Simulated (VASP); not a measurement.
Wanted: the native input for a VASP 6.6.1 run.

```
Task                   : single point
Functional             : LDA
Potentials or basis    : VASP PAW LDA potentials, release 64 (Ga_d, N)
Cutoff                 : 520 eV
k mesh                 : 6 × 6 × 6
Occupations            : gaussian, width 0.05 eV
Spin                   : no spin polarisation
Dipole correction      : no
Further INCAR settings : ALGO = Normal; EDIFF = 1e-06; NBANDS = 46
```

The structure of GaN lies in POSCAR:

```
GaN
1.0
    4.5928821551      0.0496639867      0.1076063776
   -0.0496639867     -4.3919186584      0.0117939877
   -0.1076063776      0.0117939877     -4.3190997835
Ga N
4 4
Direct
    0.0133930769      0.4816930626      0.4993167219
    0.5003605116     -0.0240879832      0.5056317264
    0.4841332451      0.4932495469      0.0103906259
   -0.0081759827      0.0139441727     -0.0010082959
    0.7268220393      0.7657158745      0.7229521161
    0.2540441989      0.2664947245      0.7484897618
    0.2773872869      0.7563659850      0.2503335895
    0.7520356239      0.2466246169      0.2638937542
```

This cell differs from its parent crystal: atoms moved at random and the cell strained at random.

One way to write it, as run:

INCAR

```
SYSTEM = GaN
PREC = Accurate
ENCUT = 520
EDIFF = 1E-6
ISMEAR = 0
SIGMA = 0.05
LREAL = .FALSE.
LASPH = .TRUE.
NELM = 60
ALGO = Normal
ISIF = 2
LWAVE = .FALSE.
LCHARG = .FALSE.
NBANDS = 46
```

KPOINTS

```
Automatic mesh
0
G
  6 6 6
  0 0 0
```

Potentials or basis: VASP PAW LDA potentials, release 64 (Ga_d, N).

Run with:

```console
$ cat potpaw_LDA.64/Ga_d/POTCAR potpaw_LDA.64/N/POTCAR > POTCAR
$ mpirun -np 1 vasp_std > vasp.out
```

It gave:

- Pressure: 12.7 GPa
- Largest force: 7.825 eV/Å
- Band gap on the k mesh: 1.80 eV, direct

Caveat: the cell differs from its parent crystal (atoms moved at random and the cell strained at random); forces of over 1 eV/Å act on the atoms, so gaps and moduli don't describe the material at rest.

Wall time 5.5 min on 1 thread of Intel(R) Xeon(R) Platinum 8259CL CPU @ 2.50GHz (Skylake/Cascade Lake), on a shared host, peak memory 0.4 GiB.
